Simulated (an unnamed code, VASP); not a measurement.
**Two plane-wave programs on AlN**

INCAR

```
SYSTEM = AlN
PREC = Accurate ; ENCUT = 520
EDIFF = 1E-6 ; ISMEAR = 0
SIGMA = 0.05 ; LREAL = .FALSE.
LASPH = .TRUE. ; NELM = 60
ALGO = Normal ; ISIF = 2
LWAVE = .FALSE. ; LCHARG = .FALSE.
GGA = PS ; NBANDS = 26
```

Contents of KPOINTS:

```
Automatic mesh
0
G
  6 6 6
  0 0 0
```

The input POSCAR:

```
AlN
1.0
    4.3771405283      0.0000000000      0.0000000000
    0.0000000000     -4.3771405283      0.0000000000
    0.0000000000      0.0000000000     -4.3771405283
Al N
4 4
Direct
   -0.0610641494      0.1439295805     -0.0610641494
    0.5000000000      0.5000000000      0.0000000000
    0.5000000000      0.0000000000      0.5000000000
    0.0000000000      0.5000000000      0.5000000000
    0.7500000000      0.7500000000      0.7500000000
    0.2500000000      0.2500000000      0.7500000000
    0.2500000000      0.7500000000      0.2500000000
    0.7500000000      0.2500000000      0.2500000000
```

Input for the unnamed code:

```yaml
crystal:
  lattice:
    - [4.3771405283, 0.0, 0.0]
    - [0.0, -4.3771405283, 0.0]
    - [0.0, 0.0, -4.3771405283]
  atoms:
    - { symbol: Al, position: [-0.0610641494, 0.1439295805, -0.0610641494] }
    - { symbol: Al, position: [0.5, 0.5, 0.0] }
    - { symbol: Al, position: [0.5, 0.0, 0.5] }
    - { symbol: Al, position: [0.0, 0.5, 0.5] }
    - { symbol: "N", position: [0.75, 0.75, 0.75] }
    - { symbol: "N", position: [0.25, 0.25, 0.75] }
    - { symbol: "N", position: [0.25, 0.75, 0.25] }
    - { symbol: "N", position: [0.75, 0.25, 0.25] }
basis:
  ecutwfc: 420
kpoints:
  mp_grid: { grid: [6, 6, 6] }
hamiltonian:
  xc: pbesol
  pseudopotentials: { kind: paw, paw: { folder: soft_1 } }
scf:
  occupations: { method: gaussian, width: 0.05 }
output:
  forces: true
  stress: true
  eigenvalues: true
```

Alike in both runs: task single point; functional PBEsol; k mesh 6 × 6 × 6; occupations gaussian, width 0.05 eV; no spin polarisation.

|  | VASP | unnamed code |
| --- | --- | --- |
| version | VASP 6.6.1 | unnamed code |
| potentials or method | VASP PAW PBE potentials, release 64 (Al, N) | scalar-relativistic, plane waves, PAW |
| plane-wave cutoff (eV) | 520 | 420 |
| valence electrons in the cell | 32 | 32 |

```tsv
	VASP	unnamed code	unnamed code less VASP
gap on the k mesh at the Fermi level (eV)	none	none	-
pressure (GPa)	10.2	10.0	-0.19
traceless stress, the component that is largest in VASP (GPa)	-12.78	-12.65	+0.132
rms of the force components (eV/Å)	2.405	2.385	-0.0201
```

VASP's potentials were made for PBE, not for PBEsol, and the unnamed code warns of the same on its side. Atom by atom the forces differ by 0.032 eV/Å (rms over components). A gap of «none» marks a metal or a gap that the smearing closes.

Run times:

|  | unnamed code | VASP |
| --- | --- | --- |
| wall time | 14 s | not given |
| run on | 2 threads | 1 core |
| processor | Intel Xeon at 2.5 GHz (Skylake/Cascade Lake) | Intel Xeon Platinum 8375C (Ice Lake) |
| launch command | `dft run input.yaml --threads 2 --pin off --max-ram 4096MiB --backend cpu --events-out ev --progress --plain --runs-dir out` | `mpirun -np 1 vasp_std > vasp.out` |

Each time is that of a single run on a shared host, so it is rough. A time includes anything else that the run computed. The unnamed code was a development build. These times show the scale of the cost.
